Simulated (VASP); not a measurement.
A run of VASP 6.6.1:

File INCAR:

```
PREC = Accurate ; ENCUT = 450
EDIFF = 1E-6 ; ISMEAR = 0
SIGMA = 0.1 ; LREAL = False
LASPH = True ; NELM = 300
ALGO = Normal ; ISIF = 2
LWAVE = False ; LCHARG = False
GGA = PE ; NBANDS = 88
GGA_COMPAT = False ; NELMDL = -8
AMIX = 0.1 ; BMIX = 1E-4
AMIX_MAG = 0.4 ; BMIX_MAG = 1E-4
KPAR = 4
```

KPOINTS

```
regular mesh
0
Gamma
  6 6 1
```

POSCAR

```
Ru
1.0
    2.7060000000      0.0000000000      0.0000000000
    1.3530000000      2.3434647426      0.0000000000
    0.0000000000      0.0000000000     38.8100000000
Ru
11
Direct
    0.0000000000      0.0000000000      0.2258065605
    0.3333333333      0.3333333333      0.2788970560
    0.0000000000      0.0000000000      0.3341200326
    0.3333333333      0.3333333333      0.3895068820
    0.0000000000      0.0000000000      0.4449643338
    0.3333333333      0.3333333333      0.5000000000
    0.0000000000      0.0000000000      0.5550356662
    0.3333333333      0.3333333333      0.6104931180
    0.0000000000      0.0000000000      0.6658799674
    0.3333333333      0.3333333333      0.7211029440
    0.0000000000      0.0000000000      0.7741934395
```

Potentials or basis: VASP PAW PBE potentials, release 64 (Ru_pv).

The run is started by

```sh
$ cat potpaw_PBE.64/Ru_pv/POTCAR > POTCAR
$ mpirun -np 4 vasp_std > vasp.out
```

Hardware: 4 MPI ranks on Intel(R) Xeon(R) 6975P-C (Granite Rapids), with other jobs on the host.

Task: How long does it take, and how much memory?

Result: Wall time 97 s on 4 MPI ranks on Intel(R) Xeon(R) 6975P-C (Granite Rapids), on a shared host, peak memory 0.34 GiB a rank. Counts: scf iterations 42, k points 7.
